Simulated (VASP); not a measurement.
Wanted: the native input for a VASP 6.6.1 run.

```yaml
Task: single point
Functional: PBE
Potentials_or_basis: VASP PAW PBE potentials, release 64 (Ga_d, N)
Cutoff: 600 eV
k_mesh: 2 × 2 × 2, shifted
Occupations: gaussian, width 0.01 eV
Spin: no spin polarisation
Dipole_correction: no
Further_INCAR_settings: LREAL = Auto; ALGO = Normal; EDIFF = 1e-06; NBANDS = 166; ISYM = 0
```

The structure of GaN lies in POSCAR:

```
GaN
1.0
   -4.5484770027     -4.5484770027      4.5484770027
    4.5484770027     -4.5484770027     -4.5484770027
    4.5484770027      4.5484770027      4.5484770027
Ga N
16 16
Direct
    0.2500000000      0.5000000000      0.2500000000
    0.0000000000      0.5000000000      0.5000000000
    0.5000000000      0.2500000000      0.2500000000
    0.2500000000      0.2500000000      0.5000000000
    0.0000000000      0.2500000000      0.7500000000
    0.7500000000      0.5000000000      0.7500000000
    0.5000000000      0.5000000000      0.0000000000
    0.0000000000      0.7500000000      0.2500000000
    0.7500000000      0.0000000000      0.2500000000
    0.5000000000      0.0000000000      0.5000000000
    0.2500000000      0.0000000000      0.7500000000
    0.0000000000      0.0000000000      0.0000000000
    0.7500000000      0.2500000000      0.0000000000
    0.7500000000      0.7500000000      0.5000000000
    0.5000000000      0.7500000000      0.7500000000
    0.2500000000      0.7500000000      0.0000000000
    0.2500000000      0.7500000000      0.2500000000
    0.0000000000      0.7500000000      0.5000000000
    0.5000000000      0.5000000000      0.2500000000
    0.2500000000      0.5000000000      0.5000000000
    0.0000000000      0.5000000000      0.7500000000
    0.7500000000      0.7500000000      0.7500000000
    0.5000000000      0.7500000000      0.0000000000
    0.0000000000      0.0000000000      0.2500000000
    0.7500000000      0.2500000000      0.2500000000
    0.5000000000      0.2500000000      0.5000000000
    0.2500000000      0.2500000000      0.7500000000
    0.0000000000      0.2500000000      0.0000000000
    0.7500000000      0.5000000000      0.0000000000
    0.7500000000      0.0000000000      0.5000000000
    0.5000000000      0.0000000000      0.7500000000
    0.2500000000      0.0000000000      0.0000000000
```

The input as run:

INCAR

```
ALGO = Normal
EDIFF = 1E-6
ENCUT = 600
GGA = PE
GGA_COMPAT = F
ISIF = 2
ISMEAR = 0
ISYM = 0
LASPH = T
LCHARG = F
LREAL = Auto
LWAVE = F
NBANDS = 166
NELM = 120
PREC = Accurate
SIGMA = 0.01
```

KPOINTS

```
Automatic mesh
0
Gamma
  2 2 2
  0.5 0.5 0.5
```

Potentials or basis: VASP PAW PBE potentials, release 64 (Ga_d, N).

Launch:

```sh
$ cat potpaw_PBE.64/Ga_d/POTCAR potpaw_PBE.64/N/POTCAR > POTCAR
$ mpirun -np 1 vasp_std > vasp.out
```

Results of the run:

* Pressure: 0.0 GPa
* Band gap on the k mesh: 3.55 eV

Caveat: a shifted mesh leaves out Γ, where band edges can lie.

Run time: 21 min on 1 thread of Oxide Virtual Turin-like Processor (shared host), peak memory 0.63 GiB.
